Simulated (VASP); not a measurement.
TmN, 2 atoms in the cell. It takes space group Fm-3m (No. 225, cubic). The conventional cell has a = 4.809 Å, b = 4.809 Å, c = 4.809 Å, α = 90.00°, β = 90.00°, γ = 90.00°. Tm (site symmetry m-3m) has 6 N at 2.40 Å within 3.2 Å. Within 3.2 Å of N (site symmetry m-3m) lie 6 Tm at 2.40 Å. 

| Item | Value |
| --- | --- |
| Program | VASP 6.6.1 |
| Task | single point |
| Functional | PBEsol |
| Potentials or basis | VASP PAW PBE potentials, release 64 (Tm, N) |
| Cutoff | 600 eV |
| k mesh | 7 × 7 × 7 |
| Occupations | gaussian, width 0.05 eV |
| Spin | collinear spin, ferromagnetic start |
| Starting moments | [2.0, 0.0] μB |
| Hubbard terms | Tm f U = 1.0 eV |
| Dipole correction | no |
| Further INCAR settings | ALGO = Normal; EDIFF = 1e-06; NBANDS = 25 |

Potentials or basis: VASP PAW PBE potentials, release 64 (Tm, N).

Run with:

```console
$ cat potpaw_PBE.64/Tm/POTCAR potpaw_PBE.64/N/POTCAR > POTCAR
$ mpirun -np 1 vasp_std > vasp.out
```

Hardware: 1 thread of Intel Xeon 8481C, on a shared host.

Problem. Estimate the wall time of this run.

Solution. Run time: 74 s on 1 thread of Intel Xeon 8481C, with other jobs on the host, peak memory 0.21 GiB. Counts: scf iterations 30, k points 20.
